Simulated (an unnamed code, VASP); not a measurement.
**One calculation of Ta5Ru, two programs**

```
CELL_PARAMETERS angstrom
3.23966 0.00000 0.00000
0.00000 3.23966 0.00000
0.00000 0.00000 9.97194
ATOMIC_POSITIONS crystal
Ta 0.00000 0.00000 0.16987
Ta 0.50000 0.50000 0.34131
Ta 0.50000 0.50000 0.65869
Ta 0.00000 0.00000 0.83013
Ta 0.50000 0.50000 0.00000
Ru 0.00000 0.00000 0.50000
```

Alike in both runs: functional PBE; k mesh 12 × 12 × 4; occupations gaussian, width 0.1 eV; no spin polarisation.

The unnamed code relaxed the structure, and its values are those at the end. VASP's run is a single point on that final structure, the one shown.

|  | VASP | unnamed code |
| --- | --- | --- |
| version | VASP 6.6.1 | unnamed code |
| potentials or method | VASP PAW PBE potentials, release 64 (Ta_pv, Ru_pv) | scalar-relativistic, plane waves, PAW |
| plane-wave cutoff (eV) | 520 | 420 |
| valence electrons in the cell | 69 | 81 |

|  | VASP | unnamed code | unnamed code less VASP |
| --- | --- | --- | --- |
| gap on the k mesh at the Fermi level (eV) | none | none | - |
| pressure (GPa) | 0.1 | 0.0 | -0.08 |

A gap of «none» marks a metal or a gap that the smearing closes. VASP's potentials hold 69 valence electrons a cell and the unnamed code's 81, so a difference there can come from the potentials and not from the codes.

Neither program's run includes spin-orbit coupling.

How long it took:

- unnamed code: 16 s of wall time on 4 threads of an Intel Xeon Platinum 8259CL (Skylake/Cascade Lake), started by `dft run input.yaml --threads 4 --pin off --max-ram 8192MiB --backend cpu --events-out ev --progress --plain --runs-dir out`.

Each run was timed once on a shared host, so it is rough. The unnamed code's time covers its whole relaxation, of 2 steps. The unnamed code was a development build. These times show the scale of the cost.
